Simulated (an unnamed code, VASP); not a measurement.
GaSb in VASP and in the unnamed code

INCAR

```
  ALGO = Normal
  DIPOL = 0.5 0.5 0.375
  EDIFF = 1E-6
  ENCUT = 400
  GGA = PE
  GGA_COMPAT = F
  IDIPOL = 3
  ISIF = 2
  ISMEAR = 0
  IVDW = 12
  LASPH = T
  LCHARG = F
  LDIPOL = T
  LREAL = F
  LWAVE = F
  NBANDS = 26
  NELM = 120
  NELMDL = -8
  PREC = Accurate
  SIGMA = 0.05
```

Contents of KPOINTS:

```
k-points
0
Gamma
  6 6 1
```

The input POSCAR:

```
GaSb
1.0
    4.3491655207      0.0000000000      0.0000000000
   -2.1745827604      3.7664878262      0.0000000000
    0.0000000000      0.0000000000     18.9102906451
Ga Sb
2 2
Direct
    0.3333333333      0.6666666667      0.2752546442
    0.8888888889      0.1111111111      0.5119059684
    0.6666666667      0.3333333333      0.2379656709
    0.5555555556      0.4444444444      0.4746169951
```

Input for the unnamed code:

```yaml
crystal:
  lattice:
    - [4.3491655207, 0.0, 0.0]
    - [-2.1745827604, 3.7664878262, 0.0]
    - [0.0, 0.0, 18.9102906451]
  atoms:
    - { symbol: Ga, position: [0.3333333333, 0.6666666667, 0.2752546442] }
    - { symbol: Sb, position: [0.6666666667, 0.3333333333, 0.2379656709] }
    - { symbol: Ga, position: [0.8888888889, 0.1111111111, 0.5119059684] }
    - { symbol: Sb, position: [0.5555555556, 0.4444444444, 0.4746169951] }
basis:
  ecutwfc: 420
kpoints:
  mp_grid: { grid: [6, 6, 1] }
hamiltonian:
  xc: pbe
  pseudopotentials: { kind: paw, paw: { folder: soft_1 } }
  dispersion: d3bj
scf:
  occupations: { method: gaussian, width: 0.05 }
output:
  forces: true
  eigenvalues: true
efield:
  axis: 3
  dipole_correction: true
  ramp_width: 0.04
```

Alike in both runs: task single point; functional PBE; dispersion D3(BJ); k mesh 6 × 6 × 1; occupations gaussian, width 0.05 eV; no spin polarisation.

```csv
,VASP,unnamed code
version,VASP 6.6.1,unnamed code
potentials or method,"VASP PAW PBE potentials, release 64 (Ga_d, Sb)","scalar-relativistic, plane waves, PAW"
plane-wave cutoff (eV),400,420
valence electrons in the cell,36,56
```

```tsv
	VASP	unnamed code	unnamed code less VASP
gap on the k mesh at the Fermi level (eV)	0.39	0.42	+0.029
least direct gap on the mesh (eV)	0.53	0.55	+0.017
rms of the force components (eV/Å)	0.072	0.065	-0.0072
```

VASP's potentials hold 36 valence electrons a cell and the unnamed code's 56, so a difference there can come from the potentials and not from the codes.

Spin-orbit coupling is off throughout.

Time and hardware:

- unnamed code: 16 s of wall time on 1 thread of an Arm Neoverse V1, started by `dft run input.yaml --threads 1 --pin off --max-ram 3072MiB --backend cpu --events-out ev --progress --plain --runs-dir out`.

Each run was timed once on a host shared with other jobs, which can slow it. A run may also have computed things that aren't shown. The unnamed code was a development build.
